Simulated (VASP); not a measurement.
# Ca2HfH8 (Cmm2) in VASP: single point with PBE

Aim: the single point of Ca2HfH8 with PBE.

Everything below comes from runs of VASP 6.6.1. Logs are shortened: lines on timing, memory, paths and dates and some standing lists are left out, and cuts for length are marked.

## (1) The cell of the first run

Symmetry: Cmm2, No. 35, orthorhombic system. Conventional cell: a = 6.478 Å, b = 6.478 Å, c = 5.955 Å, α = 90.00°, β = 90.00°, γ = 90.00°. Ca (site symmetry mm2) has 6 H at 1.95 to 1.98 Å within 2.6 Å. Within 2.6 Å of Ca (site symmetry mm2) lie 6 H at 1.95 to 1.98 Å. Within 2.6 Å of Hf (site symmetry mm2) lie 6 H at 1.95 to 1.98 Å. Within 2.6 Å of H (site symmetry m) lie 2 Ca at 1.95 to 1.98 Å and 1 H at 2.53 Å. Within 2.6 Å of H (site symmetry m) lie 1 Ca at 1.95 Å and 1 Hf at 1.98 Å and 1 H at 2.53 Å. H (site symmetry m) has 2 Ca at 1.95 to 1.98 Å and 1 Hf at 1.95 Å and 1 H at 2.53 Å within 2.6 Å. Within 2.6 Å of H (site symmetry m) lie 1 Ca at 1.95 Å and 1 Hf at 1.95 Å and 1 H at 2.53 Å.

## (2) Single point, PBE (atoms taken out)

File INCAR:

```
SYSTEM = Ca2HfH8
PREC = Accurate
ENCUT = 520
EDIFF = 1E-7
ISMEAR = 0
SIGMA = 0.1
LREAL = .False.
LASPH = .True.
NELM = 60
ALGO = Normal
ISIF = 2
LWAVE = .False.
LCHARG = .True.
GGA = PE
LELF = .True.
LVHAR = .True.
NBANDS = 30
```

File KPOINTS:

```
regular mesh
0
Gamma
  4 4 4
  0 0 0
```

File POSCAR:

```
Ca2HfH8
1.0
    3.2389741000     -3.2389741000      0.0000000000
    3.2389741000      3.2389741000      0.0000000000
    0.0000000000      0.0000000000      5.9547814400
Ca Hf H
2 1 8
Direct
    0.0000000000      0.0000000000      0.0000000000
    0.5000000000      0.5000000000      0.2500000000
    0.0000000000      0.0000000000      0.5000000000
    0.6950000000      0.3050000000      0.0000000000
    0.6950000000      0.3050000000      0.5000000000
    0.3050000000      0.6950000000      0.0000000000
    0.3050000000      0.6950000000      0.5000000000
    0.8050000000      0.8050000000      0.2500000000
    0.8050000000      0.8050000000      0.7500000000
    0.1950000000      0.1950000000      0.2500000000
    0.1950000000      0.1950000000      0.7500000000
```

Potentials or basis: VASP PAW PBE potentials, release 64 (Ca_sv, Hf_pv, H).

Command:

```
$ cat potpaw_PBE.64/Ca_sv/POTCAR potpaw_PBE.64/Hf_pv/POTCAR potpaw_PBE.64/H/POTCAR > POTCAR
$ mpirun -np 1 vasp_std > vasp.out
```

OUTCAR:

```text
SYSTEM = Ca2HfH8
   PREC = Accurate
   ENCUT = 520
   EDIFF = 1E-7
   ISMEAR = 0
   LREAL = .False.
   LASPH = .True.
   NELM = 60
   ISIF = 2
   GGA = PE

 ion  position               nearest neighbor table
   1  0.000  0.000  0.000-   8 1.95   9 1.95  10 1.95  11 1.95   4 1.98   6 1.98   3 2.98   3 2.98

   2  0.500  0.500  0.250-   4 1.95   5 1.95   6 1.95   7 1.95   8 1.98  10 1.98
   3  0.000  0.000  0.500-   8 1.95   9 1.95  10 1.95  11 1.95   5 1.98   7 1.98   1 2.98   1 2.98

   4  0.695  0.305  0.000-   2 1.95   1 1.98
   5  0.695  0.305  0.500-   2 1.95   3 1.98
   6  0.305  0.695  0.000-   2 1.95   1 1.98
   7  0.305  0.695  0.500-   2 1.95   3 1.98
   8  0.805  0.805  0.250-   1 1.95   3 1.95   2 1.98
   9  0.805  0.805  0.750-   1 1.95   3 1.95
  10  0.195  0.195  0.250-   1 1.95   3 1.95   2 1.98
  11  0.195  0.195  0.750-   1 1.95   3 1.95

  LATTYP: Found a simple tetragonal cell.
 ALAT       =     4.5806011004
 C/A-ratio  =     1.3000000021

  Lattice vectors:

 A1 = (   3.2389741000,  -3.2389741000,   0.0000000000)
 A2 = (   3.2389741000,   3.2389741000,   0.0000000000)
 A3 = (   0.0000000000,   0.0000000000,   5.9547814400)

Analysis of symmetry for initial positions (statically):
=====================================================================
 Subroutine PRICEL returns:
 Original cell was already a primitive cell.

 Routine SETGRP: Setting up the symmetry group for a
 simple tetragonal supercell.

 Subroutine GETGRP returns: Found  4 space group operations
 (whereof  4 operations were pure point group operations)
 out of a pool of 16 trial point group operations.

The static configuration has the point symmetry C_2v.

Analysis of symmetry for dynamics (positions and initial velocities):
=====================================================================
 Subroutine PRICEL returns:
 Original cell was already a primitive cell.

 Routine SETGRP: Setting up the symmetry group for a
 simple tetragonal supercell.

 Subroutine GETGRP returns: Found  4 space group operations
 (whereof  4 operations were pure point group operations)
 out of a pool of 16 trial point group operations.

The dynamic configuration has the point symmetry C_2v.

 Subroutine INISYM returns: Found  4 space group operations
 (whereof  4 operations are pure point group operations),
 and found     1 'primitive' translations

----------------------------------------------------------------------------------------

                                     Primitive cell

  volume of cell :     124.9427

  direct lattice vectors                    reciprocal lattice vectors
     3.238974100 -3.238974100  0.000000000     0.154369867 -0.154369867  0.000000000
     3.238974100  3.238974100  0.000000000     0.154369867  0.154369867  0.000000000
     0.000000000  0.000000000  5.954781440     0.000000000  0.000000000  0.167932276

  length of vectors
     4.580601100  4.580601100  5.954781440     0.218311959  0.218311959  0.167932276

  position of ions in fractional coordinates (direct lattice)
     0.000000000  0.000000000  0.000000000
     0.500000000  0.500000000  0.250000000
     0.000000000  0.000000000  0.500000000
     0.695000000  0.305000000  0.000000000
     0.695000000  0.305000000  0.500000000
     0.305000000  0.695000000  0.000000000
     0.305000000  0.695000000  0.500000000
     0.805000000  0.805000000  0.250000000
     0.805000000  0.805000000  0.750000000
     0.195000000  0.195000000  0.250000000
     0.195000000  0.195000000  0.750000000

  ion indices of the primitive-cell ions
   primitive index   ion index
                 1           1
                 2           2
                 3           3
                 4           4
                 5           5
                 6           6
                 7           7
                 8           8
                 9           9
                10          10
                11          11

----------------------------------------------------------------------------------------

 KPOINTS: regular mesh

Automatic generation of k-mesh.
 Grid dimensions read from file:
 generate k-points for:    4    4    4

 Generating k-lattice:

  Cartesian coordinates                     Fractional coordinates (reciprocal lattice)
     0.038592467 -0.038592467  0.000000000     0.250000000  0.000000000  0.000000000
     0.038592467  0.038592467  0.000000000     0.000000000  0.250000000  0.000000000
     0.000000000  0.000000000  0.041983069     0.000000000  0.000000000  0.250000000

  Length of vectors
     0.054577990  0.054577990  0.041983069

  Shift w.r.t. Gamma in fractional coordinates (k-lattice)
     0.000000000  0.000000000  0.000000000

 Subroutine IBZKPT returns following result:
 ===========================================

 Found     21 irreducible k-points:

 Following reciprocal coordinates:
            Coordinates               Weight
  0.000000  0.000000  0.000000      1.000000
  0.250000  0.000000  0.000000      4.000000
  0.500000  0.000000  0.000000      2.000000
  0.250000  0.250000  0.000000      2.000000
 -0.250000  0.250000  0.000000      2.000000
  0.500000  0.250000  0.000000      4.000000
[... 13 lines left out ...]
  0.500000  0.250000  0.500000      4.000000
  0.500000  0.500000  0.500000      1.000000
   k-points           NKPTS =     21   k-points in BZ     NKDIM =     21   number of bands    NBANDS=     30
   number of dos      NEDOS =    301   number of ions     NIONS =     11
   total plane-waves  NPLWV =  62208
   dimension x,y,z NGX =    36 NGY =   36 NGZ =   48
   dimension x,y,z NGXF=    72 NGYF=   72 NGZF=   96
   ions per type =               2   1   8
   NGX,Y,Z   is equivalent  to a cutoff of  13.07, 13.07, 13.40 a.u.
   NGXF,Y,Z  is equivalent  to a cutoff of  26.13, 26.13, 26.80 a.u.
 SYSTEM =  Ca2HfH8
   PREC   = accura    normal or accurate (medium, high low for compatibility)
   ISTART =      0    job   : 0-new  1-cont  2-samecut
   ICHARG =      2    charge: 1-file 2-atom 10-const
   ISPIN  =      1    spin polarized calculation?
   LNONCOLLINEAR =      F non collinear calculations
   LSORBIT =      F    spin-orbit coupling
   LASPH  =      T    aspherical Exc in radial PAW
   ENCUT  =  520.0 eV  38.22 Ry    6.18 a.u.   8.52  8.52 11.07*2*pi/ulx,y,z
   NELM   =     60;   NELMIN=  2; NELMDL= -5     # of ELM steps
   EDIFF  = 0.1E-06   stopping-criterion for ELM
   LREAL  =      F    real-space projection
   EDIFFG = 0.1E-05   stopping-criterion for IOM
   NSW    =      0    number of steps for IOM
   IBRION =     -1    ionic relax: 0-MD 1-quasi-New 2-CG
   NFREE  =      0    steps in history (QN), initial steepest desc. (CG)
   ISIF   =      2    stress and relaxation
   ISYM   =      2    0-nonsym 1-usesym 2-fastsym
   POTIM  = 0.5000    time-step for ionic-motion
   TEBEG  =    0.0;   TEEND  =   0.0 temperature during run
   PSTRESS=    0.0 pullay stress
   NELECT =      38.0000    total number of electrons
   NUPDOWN=      -1.0000    fix difference up-down
   EMIN   =  10.00;   EMAX   =-10.00  energy-range for DOS
   EFERMI =   0.00;   METHOD = LEGACY
   ISMEAR =     0;   SIGMA  =   0.10  broadening in eV -4-tet -1-fermi 0-gaus
   EFERMI_NEDOS =   21; number of points for ismear=-14 and -15
   IALGO  =     38    algorithm
   IMIX   =      4    mixing-type and parameters
     AMIX     =   0.40;   BMIX     =  1.00
     AMIX_MAG =   1.60;   BMIX_MAG =  1.00
  volume/ion in A,a.u.               =      11.36        76.65
  Fermi-wavevector in a.u.,A,eV,Ry     =   1.100945  2.080485 16.491359  1.212081
  Thomas-Fermi vector in A             =   2.237365
   LORBIT       =      0    0 simple, 1 ext, 2 COOP (PROOUT), +10 PAW based schemes
   GGA     = PE    functional components
   LHFCALC =     F    Hartree Fock is set to
   AEXX    =    0.0000 exact exchange contribution
   IVDW    =     0    specifies the selected vdW correction
   LEPSILON=     F    determine dielectric tensor
   LRPA    =     F    only Hartree local field effects (RPA)
 non-spin polarized calculation
 Gauss-broadening in eV      SIGMA  =   0.10
  energy-cutoff  :      520.00
  volume of cell :      124.94
 maximum number of plane-waves:      3384
 NGX is ok and might be reduce to    36

 number of electron      38.0000008 magnetization

 Free energy of the ion-electron system (eV)
  ---------------------------------------------------
  ext. energy  EPLUGINS =         0.00000000
  ---------------------------------------------------
  free energy    TOTEN  =       -38.81438581 eV

  energy without entropy =      -38.80945147  energy(sigma->0) =      -38.81191864

 E-fermi :   0.7026     XC(G=0):  -8.7104

 val. band max:        0.6952843742   @ k =   0.0000   0.0000   0.0000
 cond. band min:       0.7635494845   @ k =   0.0000   0.0000   0.2500
 fundamental gap:      0.0682651103
 Fermi energy:         0.7025993023

 k-point     1 :       0.0000    0.0000    0.0000
  band No.  band energies     occupation
      1     -38.0108      2.00000
      2     -37.8976      2.00000
      3     -30.9219      2.00000
      4     -30.8301      2.00000
      5     -30.7703      2.00000
      6     -19.3340      2.00000
[... 22 lines left out ...]
     29       6.6535      0.00000
     30       7.1342      0.00000

 k-point     2 :       0.2500    0.0000    0.0000
  band No.  band energies     occupation
      1     -38.0084      2.00000
      2     -37.8995      2.00000
      3     -30.9230      2.00000
      4     -30.8300      2.00000
      5     -30.7714      2.00000
      6     -19.3539      2.00000
[... 22 lines left out ...]
     29       7.0638      0.00000
     30       7.3998      0.00000

 k-point     3 :       0.5000    0.0000    0.0000
  band No.  band energies     occupation
      1     -38.0059      2.00000
      2     -37.9014      2.00000
      3     -30.9240      2.00000
      4     -30.8299      2.00000
      5     -30.7726      2.00000
      6     -19.3693      2.00000
[... 22 lines left out ...]
     29       7.0501      0.00000
     30       7.6709      0.00000

 k-point     4 :       0.2500    0.2500    0.0000
  band No.  band energies     occupation
      1     -38.0069      2.00000
      2     -37.9003      2.00000
      3     -30.9240      2.00000
      4     -30.8298      2.00000
      5     -30.7729      2.00000
      6     -19.3629      2.00000
[... 22 lines left out ...]
     29       7.1104      0.00000
     30       7.5050      0.00000

 k-point     5 :      -0.2500    0.2500    0.0000
  band No.  band energies     occupation
      1     -38.0070      2.00000
      2     -37.9002      2.00000
      3     -30.9243      2.00000
      4     -30.8298      2.00000
      5     -30.7726      2.00000
      6     -19.3537      2.00000
[... 22 lines left out ...]
     29       6.9115      0.00000
     30       7.0778      0.00000
[... 427 lines left out ...]
     29       6.8586      0.00000
     30       6.9882      0.00000

 k-point    19 :      -0.2500    0.2500    0.5000
  band No.  band energies     occupation
      1     -38.0071      2.00000
      2     -37.9024      2.00000
      3     -30.9242      2.00000
      4     -30.8175      2.00000
      5     -30.7726      2.00000
      6     -19.3553      2.00000
[... 22 lines left out ...]
     29       7.0019      0.00000
     30       7.0815      0.00000

 k-point    20 :       0.5000    0.2500    0.5000
  band No.  band energies     occupation
      1     -38.0055      2.00000
      2     -37.9033      2.00000
      3     -30.9252      2.00000
      4     -30.8174      2.00000
      5     -30.7740      2.00000
      6     -19.3928      2.00000
[... 22 lines left out ...]
     29       6.6396      0.00000
     30       6.8456      0.00000

 k-point    21 :       0.5000    0.5000    0.5000
  band No.  band energies     occupation
      1     -38.0051      2.00000
      2     -37.9030      2.00000
      3     -30.9266      2.00000
      4     -30.8171      2.00000
      5     -30.7754      2.00000
      6     -19.3752      2.00000
[... 22 lines left out ...]
     29       6.6507      0.00000
     30       6.9745      0.00000

------------------------ aborting loop because EDIFF is reached ----------------------------------------

  FORCE on cell =-STRESS in cart. coord.  units (eV):
  Direction    XX          YY          ZZ          XY          YZ          ZX
  --------------------------------------------------------------------------------------
  -------------------------------------------------------------------------------------
  Total        8.9405308      9.7860381     19.7131999      0.0000000      0.0000000      0.0000000
  in kB      114.6471104    125.4893042    252.7882810      0.0000000      0.0000000      0.0000000
  external PRESSURE =     164.3082319 kB  Pullay stress =       0.0000000 kB

 VOLUME and BASIS-vectors are now :
 -----------------------------------------------------------------------------
  energy-cutoff  :      520.00
  volume of cell :      124.94
      direct lattice vectors                 reciprocal lattice vectors
     3.238974100 -3.238974100  0.000000000     0.154369867 -0.154369867  0.000000000
     3.238974100  3.238974100  0.000000000     0.154369867  0.154369867  0.000000000
     0.000000000  0.000000000  5.954781440     0.000000000  0.000000000  0.167932276

 POSITION                                       TOTAL-FORCE (eV/Angst)
 -----------------------------------------------------------------------------------
      0.00000      0.00000      0.00000         0.000000      0.000000     -0.977401
      3.23897      0.00000      1.48870         0.000000      0.000000     -0.449182
      0.00000      0.00000      2.97739         0.000000      0.000000      1.715117
      3.23897     -1.26320      0.00000         0.000000     -0.020456     -0.356988
      3.23897     -1.26320      2.97739         0.000000     -1.159696      0.527764
      3.23897      1.26320      0.00000         0.000000      0.020456     -0.356988
      3.23897      1.26320      2.97739         0.000000      1.159696      0.527764
      5.21475      0.00000      1.48870         0.245766      0.000000      1.017746
      5.21475      0.00000      4.46609        -0.318032      0.000000     -1.332788
      1.26320      0.00000      1.48870        -0.245766      0.000000      1.017746
      1.26320      0.00000      4.46609         0.318032      0.000000     -1.332788
 -----------------------------------------------------------------------------------
    total drift:                               -0.000000     -0.000000     -0.000346

  FREE ENERGIE OF THE ION-ELECTRON SYSTEM (eV)
  ---------------------------------------------------
  free  energy   TOTEN  =       -38.8143858149 eV

  energy  without entropy=      -38.8094514677  energy(sigma->0) =      -38.81191864
```

Wall time 2.5 min (1 thread of Intel Xeon Platinum 8488C (Sapphire Rapids), shared host); peak memory 0.28 GiB.

Results:

```
Free energy            : -38.8144 eV
Pressure               : 16.4 GPa
Largest force          : 1.715 eV/Å
Band gap on the k mesh : 0.03 eV (least direct gap 0.06 eV)
```

Forces in eV/Å, atoms in the order of the input:
```
Ca   0.000  0.000 -0.977
Ca   0.000  0.000 -0.449
Hf   0.000  0.000  1.715
H    0.000 -0.020 -0.357
H    0.000 -1.160  0.528
H    0.000  0.020 -0.357
H    0.000  1.160  0.528
H    0.246  0.000  1.018
H   -0.318  0.000 -1.333
H   -0.246  0.000  1.018
H    0.318  0.000 -1.333
```

Levels at points of the mesh, in eV from the valence-band top:
```tsv
k point	band 15	band 16	band 17	band 18	band 19	band 20	band 21	band 22	band 23	band 24
(0.00, 0.00, 0.00)	-2.38	-1.88	-1.44	-1.23	-0.03	0.03	0.66	1.05	3.44	3.53
(0.50, 0.00, 0.00)	-3.40	-1.58	-1.38	-1.26	-0.57	0.46	0.51	1.84	2.84	4.08
(0.50, 0.50, 0.00)	-2.46	-2.30	-1.57	-1.32	-1.00	0.38	1.10	2.31	3.19	4.01
(0.00, 0.00, 0.50)	-3.07	-1.88	-1.59	-1.19	0.00	0.17	1.18	1.80	2.83	3.95
(0.50, 0.00, 0.50)	-3.23	-2.78	-2.08	-1.09	-0.88	0.87	1.32	1.93	3.62	3.63
(0.50, 0.50, 0.50)	-2.63	-2.57	-2.55	-1.68	-1.17	1.47	1.52	2.34	3.01	3.96
```

Caveat: the cell differs from its parent crystal (atoms taken out); the stress differs along the axes, from 11 to 25 GPa; spin-orbit coupling is left out, which moves the levels of the heavy elements; forces of over 1 eV/Å act on the atoms, so gaps and moduli don't describe the material at rest. A k mesh can miss the band edges.

The gap in the log of VASP goes by the Fermi energy; the results here count the filled bands.